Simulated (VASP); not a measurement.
Set up this calculation in VASP 6.6.1, as the native input.

```yaml
Task: single point
Functional: RPBE
Potentials_or_basis: VASP PAW PBE potentials, release 64 (Fe)
Cutoff: 520 eV
k_mesh: 16 × 16 × 9
Occupations: fermi-dirac, width 0.1 eV
Spin: no spin polarisation
Dipole_correction: no
Further_INCAR_settings: ALGO = Normal; EDIFF = 1e-07; NBANDS = 15
```

The structure of Fe lies in POSCAR:

```
Fe
1.0
    2.4454007921      0.0000000000      0.0000000000
   -1.2227003961      2.1177792084      0.0000000000
    0.0000000000      0.0000000000      3.8675000751
Fe
2
Direct
    0.3333333333      0.6666666667      0.2500000000
    0.6666666667      0.3333333333      0.7500000000
```

This cell differs from its parent crystal: volume scaled by 0.96.

These files were run (other wordings do the same):

INCAR

```
PREC = Accurate
ENCUT = 520
EDIFF = 1E-7
ISMEAR = -1
SIGMA = 0.1
LREAL = F
LASPH = T
NELM = 100
ALGO = Normal
ISIF = 2
LWAVE = F
LCHARG = F
GGA = RP
NBANDS = 15
```

KPOINTS

```
regular mesh
0
Gamma
  16 16 9
```

Potentials or basis: VASP PAW PBE potentials, release 64 (Fe).

Command:

```sh
$ cat potpaw_PBE.64/Fe/POTCAR > POTCAR
$ mpirun -np 1 vasp_std > vasp.out
```

It gave:

```
Pressure               : 11.3 GPa
Band gap on the k mesh : zero (band 8 reaches 8.16 eV, above the bottom of band 9 at 6.24 eV)
```

Caveat: the PAW data sets were made with another functional, which shifts forces and pressure a little; the run has no spin polarisation.

It took 27 s on 1 thread of Intel(R) Xeon(R) Platinum 8488C (Sapphire Rapids), with other jobs on the host, peak memory 0.15 GiB.
